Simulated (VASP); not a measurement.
**Si4C: single point with PBE**

Crystal: Si4C.

```
Si C
1.0
     3.81112    0.00000    0.00000
    -1.90556    3.30052    0.00000
     0.00000    0.00000    7.68460
Si C
4 1
Cartesian
  1.9056 1.1002 5.9289
  1.9056 1.1002 1.7557
  0.0000 2.2003 2.6565
  0.0000 2.2003 5.0281
  1.9056 1.1002 0.0000
```

The cell was generated, and may not be a known phase.

```json
{
  "Program": "VASP 6.6.1",
  "Task": "single point",
  "Functional": "PBE",
  "Potentials or basis": "VASP PAW PBE potentials, release 64 (Si, C)",
  "Cutoff": "600 eV",
  "k mesh": "5 × 5 × 3",
  "Occupations": "gaussian, width 0.2 eV",
  "Spin": "no spin polarisation",
  "Dipole correction": "no",
  "Further INCAR settings": "ALGO = Normal; EDIFF = 1e-06; NBANDS = 18"
}
```

```json
{
 "Pressure": "0.2 GPa",
 "Largest force": "0.028 eV/Å",
 "Band gap on the k mesh": "zero (bands 10 and 11 overlap by 1.37 eV)"
}
```

Forces on the atoms (eV/Å):
```
Si   0.000  0.000 -0.028
Si   0.000  0.000  0.028
Si   0.000  0.000  0.008
Si   0.000  0.000 -0.008
C    0.000  0.000  0.000
```

Levels at points of the mesh, in eV from the Fermi level:
```csv
k point,band 6,band 7,band 8,band 9,band 10,band 11,band 12,band 13,band 14,band 15
"(0.00, 0.00, 0.00)",-1.41,-1.41,0.09,0.09,0.62,0.62,1.84,2.78,3.74,3.74
```

Wall time 21 s on 1 thread of Intel Xeon 8481C, with other jobs on the host, peak memory 0.22 GiB.

Caveat: the k points lie up to 0.38 Å⁻¹ apart, too coarse for converged energies and pressures of a metal.
